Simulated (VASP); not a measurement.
# CdTe (gw) (R3m) in VASP: single point with PBEsol

Aim: the single point of CdTe (gw) with PBEsol.

Everything below comes from runs of VASP 6.6.1. Logs are shortened: lines on timing, memory, paths and dates and some standing lists are left out, and cuts for length are marked.

## (1) The cell of the first run

It takes space group R3m (No. 160, trigonal). Conventional cell: a = 4.521 Å, b = 4.521 Å, c = 11.385 Å, α = 90.00°, β = 90.00°, γ = 120.00°. Cd (site symmetry 3m) has 4 Te at 2.79 to 2.80 Å within 3.7 Å. Within 3.7 Å of Te (site symmetry 3m) lie 4 Cd at 2.79 to 2.80 Å.

## (2) Single point, PBEsol

File INCAR:

```
SYSTEM = CdTe
PREC = Accurate
ENCUT = 500
EDIFF = 1E-6
ISMEAR = 0
SIGMA = 0.01
LREAL = .FALSE.
LASPH = .TRUE.
NELM = 120
ALGO = Normal
ISIF = 2
LWAVE = .FALSE.
LCHARG = .FALSE.
GGA = PS
NBANDS = 16
GGA_COMPAT = .FALSE.
```

File KPOINTS:

```
regular mesh
0
G
  3 3 3
  0 0 0
```

File POSCAR:

```
CdTe
1.0
    0.0599729097      3.2565684288      3.2565684288
    3.2565684288      0.0599729097      3.2565684288
    3.2565684288      3.2565684288      0.0599729097
Cd Te
1 1
Direct
    0.0018843788      0.0018843788      0.0018843788
    0.2481156212      0.2481156212      0.2481156212
```

Potentials or basis: VASP PAW PBE potentials, release 64 (Cd, Te).

On the command line:

```sh
$ cat potpaw_PBE.64/Cd/POTCAR potpaw_PBE.64/Te/POTCAR > POTCAR
$ mpirun -np 1 vasp_std > vasp.out
```

OUTCAR:

```text
SYSTEM = CdTe
   PREC = Accurate
   ENCUT = 500
   EDIFF = 1E-6
   ISMEAR = 0
   LREAL = .FALSE.
   LASPH = .TRUE.
   NELM = 120
   ISIF = 2
   GGA = PS

 ion  position               nearest neighbor table
   1  0.002  0.002  0.002-   2 2.79   2 2.79   2 2.79   2 2.80
   2  0.248  0.248  0.248-   1 2.79   1 2.79   1 2.79   1 2.80

  LATTYP: Found a trigonal (rhomboedric) cell.
 ALAT       =     4.6058737079
 COS(alpha) =     0.5183280882

  Lattice vectors:

 A1 = (   0.0599729097,   3.2565684288,   3.2565684288)
 A2 = (   3.2565684288,   0.0599729097,   3.2565684288)
 A3 = (   3.2565684288,   3.2565684288,   0.0599729097)

Analysis of symmetry for initial positions (statically):
=====================================================================
 Subroutine PRICEL returns:
 Original cell was already a primitive cell.

 Routine SETGRP: Setting up the symmetry group for a
 trigonal (rhombohedral) supercell.

 Subroutine GETGRP returns: Found  6 space group operations
 (whereof  6 operations were pure point group operations)
 out of a pool of 12 trial point group operations.

The static configuration has the point symmetry C_3v.

Analysis of symmetry for dynamics (positions and initial velocities):
=====================================================================
 Subroutine PRICEL returns:
 Original cell was already a primitive cell.

 Routine SETGRP: Setting up the symmetry group for a
 trigonal (rhombohedral) supercell.

 Subroutine GETGRP returns: Found  6 space group operations
 (whereof  6 operations were pure point group operations)
 out of a pool of 12 trial point group operations.

The dynamic configuration has the point symmetry C_3v.

 Subroutine INISYM returns: Found  6 space group operations
 (whereof  6 operations are pure point group operations),
 and found     1 'primitive' translations

----------------------------------------------------------------------------------------

                                     Primitive cell

  volume of cell :      67.1655

  direct lattice vectors                    reciprocal lattice vectors
     0.059972910  3.256568429  3.256568429    -0.157843551  0.154989272  0.154989272
     3.256568429  0.059972910  3.256568429     0.154989272 -0.157843551  0.154989272
     3.256568429  3.256568429  0.059972910     0.154989272  0.154989272 -0.157843551

  length of vectors
     4.605873708  4.605873708  4.605873708     0.270107266  0.270107266  0.270107266

  position of ions in fractional coordinates (direct lattice)
     0.001884379  0.001884379  0.001884379
     0.248115621  0.248115621  0.248115621

  ion indices of the primitive-cell ions
   primitive index   ion index
                 1           1
                 2           2

----------------------------------------------------------------------------------------

 KPOINTS: regular mesh

Automatic generation of k-mesh.
 Grid dimensions read from file:
 generate k-points for:    3    3    3

 Generating k-lattice:

  Cartesian coordinates                     Fractional coordinates (reciprocal lattice)
    -0.052614517  0.051663091  0.051663091     0.333333333 -0.000000000 -0.000000000
     0.051663091 -0.052614517  0.051663091    -0.000000000  0.333333333 -0.000000000
     0.051663091  0.051663091 -0.052614517    -0.000000000 -0.000000000  0.333333333

  Length of vectors
     0.090035755  0.090035755  0.090035755

  Shift w.r.t. Gamma in fractional coordinates (k-lattice)
     0.000000000  0.000000000  0.000000000

 Subroutine IBZKPT returns following result:
 ===========================================

 Found      6 irreducible k-points:

 Following reciprocal coordinates:
            Coordinates               Weight
  0.000000  0.000000  0.000000      1.000000
  0.333333  0.000000 -0.000000      6.000000
  0.333333  0.333333 -0.000000      6.000000
 -0.333333  0.333333  0.000000      6.000000
  0.333333  0.333333  0.333333      2.000000
 -0.333333  0.333333  0.333333      6.000000
   k-points           NKPTS =      6   k-points in BZ     NKDIM =      6   number of bands    NBANDS=     16
   number of dos      NEDOS =    301   number of ions     NIONS =      2
   total plane-waves  NPLWV =  46656
   dimension x,y,z NGX =    36 NGY =   36 NGZ =   36
   dimension x,y,z NGXF=    72 NGYF=   72 NGZF=   72
   ions per type =               1   1
   NGX,Y,Z   is equivalent  to a cutoff of  12.99, 12.99, 12.99 a.u.
   NGXF,Y,Z  is equivalent  to a cutoff of  25.99, 25.99, 25.99 a.u.
 SYSTEM =  CdTe
   PREC   = accura    normal or accurate (medium, high low for compatibility)
   ISTART =      0    job   : 0-new  1-cont  2-samecut
   ICHARG =      2    charge: 1-file 2-atom 10-const
   ISPIN  =      1    spin polarized calculation?
   LNONCOLLINEAR =      F non collinear calculations
   LSORBIT =      F    spin-orbit coupling
   LASPH  =      T    aspherical Exc in radial PAW
   ENCUT  =  500.0 eV  36.75 Ry    6.06 a.u.   8.40  8.40  8.40*2*pi/ulx,y,z
   NELM   =    120;   NELMIN=  2; NELMDL= -5     # of ELM steps
   EDIFF  = 0.1E-05   stopping-criterion for ELM
   LREAL  =      F    real-space projection
   EDIFFG = 0.1E-04   stopping-criterion for IOM
   NSW    =      0    number of steps for IOM
   IBRION =     -1    ionic relax: 0-MD 1-quasi-New 2-CG
   NFREE  =      0    steps in history (QN), initial steepest desc. (CG)
   ISIF   =      2    stress and relaxation
   ISYM   =      2    0-nonsym 1-usesym 2-fastsym
   POTIM  = 0.5000    time-step for ionic-motion
   TEBEG  =    0.0;   TEEND  =   0.0 temperature during run
   PSTRESS=    0.0 pullay stress
   NELECT =      18.0000    total number of electrons
   NUPDOWN=      -1.0000    fix difference up-down
   EMIN   =  10.00;   EMAX   =-10.00  energy-range for DOS
   EFERMI =   0.00;   METHOD = LEGACY
   ISMEAR =     0;   SIGMA  =   0.01  broadening in eV -4-tet -1-fermi 0-gaus
   EFERMI_NEDOS =   21; number of points for ismear=-14 and -15
   IALGO  =     38    algorithm
   IMIX   =      4    mixing-type and parameters
     AMIX     =   0.40;   BMIX     =  1.00
     AMIX_MAG =   1.60;   BMIX_MAG =  1.00
  volume/ion in A,a.u.               =      33.58       226.63
  Fermi-wavevector in a.u.,A,eV,Ry     =   1.055481  1.994569 15.157424  1.114039
  Thomas-Fermi vector in A             =   2.190680
   LORBIT       =      0    0 simple, 1 ext, 2 COOP (PROOUT), +10 PAW based schemes
   GGA     = PS    functional components
   LHFCALC =     F    Hartree Fock is set to
   AEXX    =    0.0000 exact exchange contribution
   IVDW    =     0    specifies the selected vdW correction
   LEPSILON=     F    determine dielectric tensor
   LRPA    =     F    only Hartree local field effects (RPA)
 non-spin polarized calculation
 Gauss-broadening in eV      SIGMA  =   0.01
  energy-cutoff  :      500.00
  volume of cell :       67.17
 maximum number of plane-waves:      1717
 NGX is ok and might be reduce to    36
   NGX = 17   NGY = 17   NGZ = 17

 number of electron      17.9999997 magnetization

 Free energy of the ion-electron system (eV)
  ---------------------------------------------------
  ext. energy  EPLUGINS =         0.00000000
  ---------------------------------------------------
  free energy    TOTEN  =        -5.21313265 eV

  energy without entropy =       -5.21313265  energy(sigma->0) =       -5.21313265

 E-fermi :   2.5227     XC(G=0):  -8.7970

 val. band max:        2.4716229561   @ k =   0.0000   0.0000   0.0000
 cond. band min:       3.0709272596   @ k =   0.0000   0.0000   0.0000
 fundamental gap:      0.5993043035
 Fermi energy:         2.5226862124

 k-point     1 :       0.0000    0.0000    0.0000
  band No.  band energies     occupation
      1      -8.8546      2.00000
      2      -5.9846      2.00000
      3      -5.9763      2.00000
      4      -5.9763      2.00000
      5      -5.7131      2.00000
      6      -5.7131      2.00000
[... 8 lines left out ...]
     15      11.7396      0.00000
     16      11.7396      0.00000

 k-point     2 :       0.3333    0.0000   -0.0000
  band No.  band energies     occupation
      1      -8.5345      2.00000
      2      -5.9285      2.00000
      3      -5.9265      2.00000
      4      -5.7129      2.00000
      5      -5.7066      2.00000
      6      -5.5988      2.00000
[... 8 lines left out ...]
     15      11.0585      0.00000
     16      11.3820      0.00000

 k-point     3 :       0.3333    0.3333   -0.0000
  band No.  band energies     occupation
      1      -8.4388      2.00000
      2      -5.8562      2.00000
      3      -5.8551      2.00000
      4      -5.8098      2.00000
      5      -5.6888      2.00000
      6      -5.5123      2.00000
[... 8 lines left out ...]
     15      12.6569      0.00000
     16      14.2776      0.00000

 k-point     4 :      -0.3333    0.3333    0.0000
  band No.  band energies     occupation
      1      -8.3380      2.00000
      2      -5.8799      2.00000
      3      -5.8523      2.00000
      4      -5.7393      2.00000
      5      -5.7094      2.00000
      6      -5.1661      2.00000
[... 8 lines left out ...]
     15      11.2869      0.00000
     16      14.5434      0.00000

 k-point     5 :       0.3333    0.3333    0.3333
  band No.  band energies     occupation
      1      -8.5502      2.00000
      2      -5.9253      2.00000
      3      -5.9253      2.00000
      4      -5.7111      2.00000
      5      -5.7111      2.00000
      6      -5.6279      2.00000
[... 8 lines left out ...]
     15      11.2471      0.00000
     16      11.2471      0.00000

 k-point     6 :      -0.3333    0.3333    0.3333
  band No.  band energies     occupation
      1      -8.3452      2.00000
      2      -5.8731      2.00000
      3      -5.8546      2.00000
      4      -5.7441      2.00000
      5      -5.7065      2.00000
      6      -5.1927      2.00000
[... 8 lines left out ...]
     15      11.4349      0.00000
     16      14.3991      0.00000

------------------------ aborting loop because EDIFF is reached ----------------------------------------

  FORCE on cell =-STRESS in cart. coord.  units (eV):
  Direction    XX          YY          ZZ          XY          YZ          ZX
  --------------------------------------------------------------------------------------
  -------------------------------------------------------------------------------------
  Total        0.7597737      0.7597737      0.7597737     -0.1518995     -0.1518995     -0.1518995
  in kB       18.1237717     18.1237717     18.1237717     -3.6234356     -3.6234356     -3.6234356
  external PRESSURE =      18.1237717 kB  Pullay stress =       0.0000000 kB

 VOLUME and BASIS-vectors are now :
 -----------------------------------------------------------------------------
  energy-cutoff  :      500.00
  volume of cell :       67.17
      direct lattice vectors                 reciprocal lattice vectors
     0.059972910  3.256568429  3.256568429    -0.157843551  0.154989272  0.154989272
     3.256568429  0.059972910  3.256568429     0.154989272 -0.157843551  0.154989272
     3.256568429  3.256568429  0.059972910     0.154989272  0.154989272 -0.157843551

 POSITION                                       TOTAL-FORCE (eV/Angst)
 -----------------------------------------------------------------------------------
      0.01239      0.01239      0.01239        -0.005021     -0.005021     -0.005021
      1.63089      1.63089      1.63089         0.005021      0.005021      0.005021
 -----------------------------------------------------------------------------------
    total drift:                                0.000188      0.000188      0.000187

  FREE ENERGIE OF THE ION-ELECTRON SYSTEM (eV)
  ---------------------------------------------------
  free  energy   TOTEN  =        -5.2131326509 eV

  energy  without entropy=       -5.2131326509  energy(sigma->0) =       -5.21313265
```

It used 15 s of CPU time on 1 thread of AMD EPYC 7R13 Processor (Zen 3), on a shared host.

Results:

* Free energy: -5.2131 eV
* Pressure: 1.8 GPa
* Largest force: 0.009 eV/Å
* Band gap on the k mesh: 0.60 eV, direct

Forces on the atoms (eV/Å):
```
Cd  -0.005 -0.005 -0.005
Te   0.005  0.005  0.005
```

Stress tensor (GPa, compression positive):
```
 1.81 -0.36 -0.36
-0.36  1.81 -0.36
-0.36 -0.36  1.81
```

Levels at points of the mesh, in eV from the valence-band top:
| k point | band 6 | band 7 | band 8 | band 9 | band 10 | band 11 | band 12 | band 13 |
| --- | --- | --- | --- | --- | --- | --- | --- | --- |
| (0.00, 0.00, 0.00) | -8.18 | -0.17 | 0.00 | 0.00 | 0.60 | 4.27 | 4.51 | 4.51 |

Caveat: the k points lie up to 0.57 Å⁻¹ apart; the PAW data sets were made with another functional, which shifts forces and pressure a little; spin-orbit coupling is left out, which moves the levels of the heavy elements.
